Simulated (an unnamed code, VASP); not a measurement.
Two plane-wave programs on Mo6CO

The input INCAR:

```
SYSTEM = Mo6CO
ALGO = Normal
DIPOL = 0.5 0.5 0.329
EDIFF = 1E-6
ENCUT = 520
GGA = PE
IDIPOL = 3
ISIF = 2
ISMEAR = 0
LASPH = .TRUE.
LCHARG = .FALSE.
LDIPOL = .TRUE.
LREAL = .FALSE.
LWAVE = .FALSE.
NBANDS = 57
NELM = 100
PREC = Accurate
SIGMA = 0.1
```

KPOINTS

```
k-points
0
G
  6 6 1
  0 0 0
```

File POSCAR:

```
Mo6CO
1.0
    4.4695355114      0.0000000000      0.0000000000
   -2.2347677557      3.8707312960      0.0000000000
    0.0000000000      0.0000000000     22.2594351375
Mo C O
6 1 1
Direct
    0.6666666667      0.3333333333      0.1796990793
    0.3333333333      0.6666666667      0.2206857490
    0.0000000000      0.0000000000      0.2616724188
    0.6666666667      0.3333333333      0.2990140341
    0.3333333333      0.6666666667      0.3355214634
    0.0000000000      0.0000000000      0.3710532224
    0.1666666667      0.3333333333      0.4752786884
    0.3114033938      0.6228067875      0.4887664562
```

Input for the unnamed code:

```yaml
crystal:
  lattice:
    - [4.4695355114, 0.0, 0.0]
    - [-2.2347677557, 3.870731296, 0.0]
    - [0.0, 0.0, 22.2594351375]
  atoms:
    - { symbol: Mo, position: [0.6666666667, 0.3333333333, 0.1796990793] }
    - { symbol: Mo, position: [0.3333333333, 0.6666666667, 0.220685749] }
    - { symbol: Mo, position: [0.0, 0.0, 0.2616724188] }
    - { symbol: Mo, position: [0.6666666667, 0.3333333333, 0.2990140341] }
    - { symbol: Mo, position: [0.3333333333, 0.6666666667, 0.3355214634] }
    - { symbol: Mo, position: [0.0, 0.0, 0.3710532224] }
    - { symbol: C, position: [0.1666666667, 0.3333333333, 0.4752786884] }
    - { symbol: O, position: [0.3114033938, 0.6228067875, 0.4887664562] }
basis:
  ecutwfc: 420
kpoints:
  mp_grid: { grid: [6, 6, 1] }
hamiltonian:
  xc: pbe
scf:
  occupations: { method: gaussian, width: 0.1 }
output:
  forces: true
  eigenvalues: true
efield:
  axis: 3
  dipole_correction: true
  ramp_width: 0.04
```

Alike in both runs: task single point; functional PBE; k mesh 6 × 6 × 1; occupations gaussian, width 0.1 eV; no spin polarisation.

|  | VASP | unnamed code |
| --- | --- | --- |
| version | VASP 6.6.1 | unnamed code |
| potentials or method | VASP PAW PBE potentials, release 64 (Mo_sv, C, O) | scalar-relativistic, plane waves, PAW |
| plane-wave cutoff (eV) | 520 | 420 |
| valence electrons in the cell | 94 | 94 |

```csv
,VASP,unnamed code,unnamed code less VASP
gap on the k mesh at the Fermi level (eV),none,none,-
rms of the force components (eV/Å),0.608,0.670,+0.0623
```

Atom by atom the forces differ by 0.231 eV/Å (rms over components). A gap of «none» marks a metal or a gap that the smearing closes. The functional is the same, so the differences come from potentials, cutoffs and numerics.

Noted on VASP's run: the standard files for N, O and F lose accuracy on very short bonds.

How long it took:

|  | unnamed code | VASP |
| --- | --- | --- |
| wall time | 4.7 s | not given |
| run on | 2 threads | 1 core |
| processor | AMD EPYC 9R45 (Zen 5) | Intel Xeon 8259CL |
| launch command | `dft run input.yaml --threads 2 --pin off --max-ram 6144MiB --backend cpu --events-out ev --progress --plain --runs-dir out` | `mpirun -np 1 vasp_std > vasp.out` |

Each run was timed once on a shared host, so it is rough. A time includes anything else that the run computed. The unnamed code was a development build. These times show the scale of the cost.
